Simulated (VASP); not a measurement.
Here is a VASP 6.6.1 calculation.

The input INCAR:

```
SYSTEM = Pt
  PREC = Accurate
  ENCUT = 570
  EDIFF = 1E-6
  ISMEAR = 0
  SIGMA = 0.15
  LREAL = .FALSE.
  LASPH = .TRUE.
  NELM = 200
  ALGO = Normal
  ISIF = 2
  LWAVE = .FALSE.
  LCHARG = .TRUE.
  ISPIN = 2
  MAGMOM = 0.5 0.5
  LORBIT = 11
  NUPDOWN = 1.0
  LMAXMIX = 4
  LELF = .TRUE.
  LVHAR = .TRUE.
  NBANDS = 29
  GGA_COMPAT = .FALSE.
```

KPOINTS

```
Automatic mesh
0
G
  21 21 10
  0 0 0
```

Contents of POSCAR:

```
Pt
1.0
    2.7483013709      0.0000000000      0.0000000000
   -1.3741506854      2.3800988044      0.0000000000
    0.0000000000      0.0000000000      4.7455915265
Pt
2
Direct
    0.6666666667      0.3333333333      0.7500000000
    0.3333333333      0.6666666667      0.2500000000
```

Potentials or basis: VASP PAW LDA potentials, release 64 (Pt_sv_GW).

Launch:

```sh
$ cat potpaw_LDA.64/Pt_sv_GW/POTCAR > POTCAR
$ mpirun -np 1 vasp_std > vasp.out
```

Estimate the pressure.

-10.9 GPa.

Stress tensor (GPa, compression positive):
```
 -9.82   0.00   0.00
  0.00  -9.82   0.00
  0.00   0.00 -13.13
```

Caveat: the cell stands under tension; the total moment is fixed, so each spin has its own Fermi level and the state may be an excited one.

Time and hardware: the LDA single point behind this (2 atoms in its input) took 2.8 min (wall time) on one MPI rank of Intel Xeon 6975P-C (Granite Rapids). The host was shared, so the time is rough.
